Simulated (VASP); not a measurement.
## CoO: single point with PBEsol+D4

The system is CoO.

```
Co O
1.0
     1.52418    0.87998    2.22450
    -1.52418    0.87998    2.22450
     0.00000   -1.75997    2.22450
Co O
1 1
Direct
  0.00000 0.00000 0.00000
  0.50000 0.50000 0.50000
```

```
Program             : VASP 6.6.1
Task                : single point
Functional          : PBEsol
Dispersion          : D4
Potentials or basis : VASP PAW PBE potentials, release 64 (Co_sv, O)
Cutoff              : 700 eV
k mesh              : 11 × 11 × 11
Occupations         : fermi-dirac, width 0.05 eV
Spin                : collinear spin, ferromagnetic start
Starting moments    : [2.0, 0.0] μB
```

```json
{
 "Pressure": "-1.1 GPa",
 "Net moment": "2.70 μB per cell",
 "Site moments": "Co +2.34; O +0.26 μB",
 "Valence electrons inside the program's atomic spheres": "Co 14.93; O 4.98",
 "Dispersion energy per atom": "-0.166 eV"
}
```

Stress tensor (GPa, compression positive):
```
-1.09  0.00  0.00
 0.00 -1.09  0.00
 0.00  0.00 -1.00
```

Levels at points of the mesh, in eV from the Fermi level:
Spin up:
| k point | band 10 | band 11 | band 12 | band 13 | band 14 | band 15 | band 16 | band 17 |
| --- | --- | --- | --- | --- | --- | --- | --- | --- |
| (0.00, 0.00, 0.00) | -3.15 | -3.15 | -3.08 | -2.83 | 1.27 | 16.66 | 17.51 | 17.51 |
Spin down:
```
           k point  band 8  band 9  band 10  band 11  band 12  band 13
(0.00, 0.00, 0.00)   -2.51   -1.52    -1.52    -1.01    -0.21    -0.21
```

Wall time 110 s on 1 thread of Intel(R) Xeon(R) Platinum 8488C (Sapphire Rapids), with other jobs on the host, peak memory 0.24 GiB.

Caveat: the PAW data sets were made with another functional, which shifts forces and pressure a little; a cell with one magnetic atom can't hold antiferromagnetic order, which such compounds often take; semilocal functionals often make such compounds metallic where correlation or magnetic order opens a gap, which also shifts bond lengths. With open d or f shells a metallic result of PBEsol can be an artefact of self-interaction; +U or a hybrid may open a gap.
